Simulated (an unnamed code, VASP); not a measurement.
V: VASP beside the unnamed code

INCAR

```
SYSTEM = V
  ALGO = Normal
  EDIFF = 1E-6
  ENCUT = 500
  GGA = PE
  GGA_COMPAT = .FALSE.
  ISIF = 2
  ISMEAR = 0
  ISPIN = 2
  LASPH = .TRUE.
  LCHARG = .FALSE.
  LMAXMIX = 4
  LORBIT = 11
  LREAL = .FALSE.
  LWAVE = .FALSE.
  MAGMOM = 1 1
  NBANDS = 24
  NELM = 200
  PREC = Accurate
  SIGMA = 0.05
```

Contents of KPOINTS:

```
k-points
0
G
  14 14 8
  0 0 0
```

File POSCAR:

```
V
1.0
    1.4983851313     -1.4983851313      1.4983851313
   -1.4983851313      1.4983851313      1.4983851313
   -2.9967702626     -2.9967702626      0.0000000000
V
2
Direct
    0.0000000000      0.0000000000      0.0000000000
    0.5000000000      0.5000000000      0.5000000000
```

Input for the unnamed code:

```yaml
crystal:
  lattice:
    - [1.4983851313, -1.4983851313, 1.4983851313]
    - [-1.4983851313, 1.4983851313, 1.4983851313]
    - [-2.9967702626, -2.9967702626, 0.0]
  atoms:
    - { symbol: V, position: [0.0, 0.0, 0.0], spin: 1.0 }
    - { symbol: V, position: [0.5, 0.5, 0.5], spin: 1.0 }
basis:
  ecutwfc: 420
  ecutrho_ratio: 4
kpoints:
  mp_grid: { grid: [14, 14, 8] }
hamiltonian:
  xc: pbe
scf:
  occupations: { method: gaussian, width: 0.05 }
  lower_state_search: "off"
output:
  forces: true
  stress: true
  eigenvalues: true
  populations: true
magnetization:
  spin_polarized: true
```

Alike in both runs: task single point; functional PBE; k mesh 14 × 14 × 8; occupations gaussian, width 0.05 eV; collinear spin.

```csv
,VASP,unnamed code
version,VASP 6.6.1,unnamed code
potentials or method,"VASP PAW PBE potentials, release 64 (V_sv)","scalar-relativistic, plane waves, PAW"
plane-wave cutoff (eV),500,420
valence electrons in the cell,26,26
```

The unnamed code gave:

| Property | Result |
| --- | --- |
| gap on the k mesh at the Fermi level (eV) | none |
| pressure (GPa) | -0.1 |
| traceless stress, the component that is largest in VASP (GPa) | -0.04 |
| net moment per atom (μB) | 0.00 |

**Question.** Which values does VASP return?

**Answer.** gap on the k mesh at the Fermi level (eV): none; pressure (GPa): 0.0; traceless stress, the component that is largest in VASP (GPa): -0.05; net moment per atom (μB): 0.00.

A gap of «none» marks a metal or a gap that the smearing closes. The unnamed code's warnings: seeded moment not kept.

Cost of the runs:

|  | VASP | unnamed code |
| --- | --- | --- |
| wall time | not given | 37 s |
| run on | 1 core | 1 thread |
| processor | AMD EPYC 7R43 (Zen 3) | Arm Neoverse V1 |
| launch command | `mpirun -np 1 vasp_std > vasp.out` | `dft run input.yaml --threads 1 --pin off --max-ram 2560MiB --backend cpu --events-out ev --progress --plain --runs-dir out` |

Each run was timed once on a shared host, so it is rough. A run may also have computed things that aren't shown. The unnamed code was a development build.
